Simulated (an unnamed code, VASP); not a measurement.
# One calculation of Cs2Na6TlBi, two programs

The input POSCAR:

```
Cs2Na6TlBi
1.0
    0.0000000000      5.2581510000      5.2581510000
    5.2581510000      0.0000000000      5.2581510000
    5.2581510000      5.2581510000      0.0000000000
Tl Cs Na Bi
1 2 6 1
Direct
    0.5000000000      0.5000000000      0.5000000000
    0.2500000000      0.2500000000      0.2500000000
    0.7500000000      0.7500000000      0.7500000000
    0.7700000000      0.2300000000      0.2300000000
    0.2300000000      0.7700000000      0.2300000000
    0.2300000000      0.7700000000      0.7700000000
    0.7700000000      0.2300000000      0.7700000000
    0.2300000000      0.2300000000      0.7700000000
    0.7700000000      0.7700000000      0.2300000000
    0.0000000000      0.0000000000      0.0000000000
```

The input INCAR.step1:

```
PREC = Accurate
ENCUT = 520
ISMEAR = -1
SIGMA = 0.1
LREAL = False
LASPH = True
NELM = 60
NBANDS = 55
GGA = PE
ALGO = Normal
EDIFF = 1E-4
LWAVE = True
LCHARG = False
```

The input INCAR.step2:

```
PREC = Accurate
ENCUT = 520
EDIFF = 1E-6
ISMEAR = -1
SIGMA = 0.1
LREAL = False
LASPH = True
NELM = 60
ALGO = Normal
ISIF = 2
LWAVE = False
LCHARG = False
METAGGA = R2SCAN
LMIXTAU = True
NBANDS = 55
ISTART = 1
```

The input KPOINTS:

```
Automatic mesh
0
Gamma
  3 3 3
```

Input for the unnamed code:

```yaml
crystal:
  lattice:
    - [0.0, 5.258151, 5.258151]
    - [5.258151, 0.0, 5.258151]
    - [5.258151, 5.258151, 0.0]
  atoms:
    - { symbol: Tl, position: [0.5, 0.5, 0.5] }
    - { symbol: Cs, position: [0.25, 0.25, 0.25] }
    - { symbol: Cs, position: [0.75, 0.75, 0.75] }
    - { symbol: Na, position: [0.77, 0.23, 0.23] }
    - { symbol: Na, position: [0.23, 0.77, 0.23] }
    - { symbol: Na, position: [0.23, 0.77, 0.77] }
    - { symbol: Na, position: [0.77, 0.23, 0.77] }
    - { symbol: Na, position: [0.23, 0.23, 0.77] }
    - { symbol: Na, position: [0.77, 0.77, 0.23] }
    - { symbol: Bi, position: [0.0, 0.0, 0.0] }
  symmetry: { tolerance: 0.0003 }
kpoints:
  mp_grid: { grid: [3, 3, 3], shift: [0, 0, 0] }
magnetization:
  spin_polarized: false
scf:
  occupations: { method: fermi_dirac }
hamiltonian:
  pseudopotentials: { kind: paw }
  xc: r2scan
basis:
  ecutwfc: 500
output:
  forces: true
  stress: true
  eigenvalues: true
```

Alike in both runs: task single point; functional r2SCAN; k mesh 3 × 3 × 3; no spin polarisation.

|  | VASP | unnamed code |
| --- | --- | --- |
| version | VASP 6.6.1 | unnamed code |
| potentials or method | VASP PAW PBE potentials, release 64 (Tl_d, Cs_sv, Na_pv, Bi_d) | PAW plane waves |
| plane-wave cutoff (eV) | 520 | 500 |
| occupations | fermi-dirac, width 0.1 eV | fermi-dirac |
| valence electrons in the cell | 88 | 100 |

```csv
,VASP,unnamed code,unnamed code less VASP
gap on the k mesh at the Fermi level (eV),none,none,-
pressure (GPa),14.0,13.9,-0.07
rms of the force components (eV/Å),1.469,1.468,-0.0008
```

VASP's potentials were made for PBE, not for r2SCAN. Atom by atom the forces differ by 0.001 eV/Å (rms over components). A gap of «none» marks a metal or a gap that the smearing closes. VASP's potentials hold 88 valence electrons a cell and the unnamed code's 100, so a difference there can come from the potentials and not from the codes.

Neither program's run includes spin-orbit coupling.

Time and hardware:

|  | unnamed code | VASP |
| --- | --- | --- |
| wall time | 8.3 s | not given |
| run on | 1 thread | 1 core |
| processor | Intel Xeon 6975P-C (Granite Rapids) | Intel Xeon Platinum 8488C (Sapphire Rapids) |
| launch command | `dft run input.yaml --threads 1 --pin off --max-ram 2560MiB --backend cpu --events-out ev --progress --plain --runs-dir out` | `mpirun -np 1 vasp_std > vasp.out` |

Each run was timed once on a host shared with other jobs, which can slow it. A run may also have computed things that aren't shown. The unnamed code was a development build. These times show the scale of the cost.
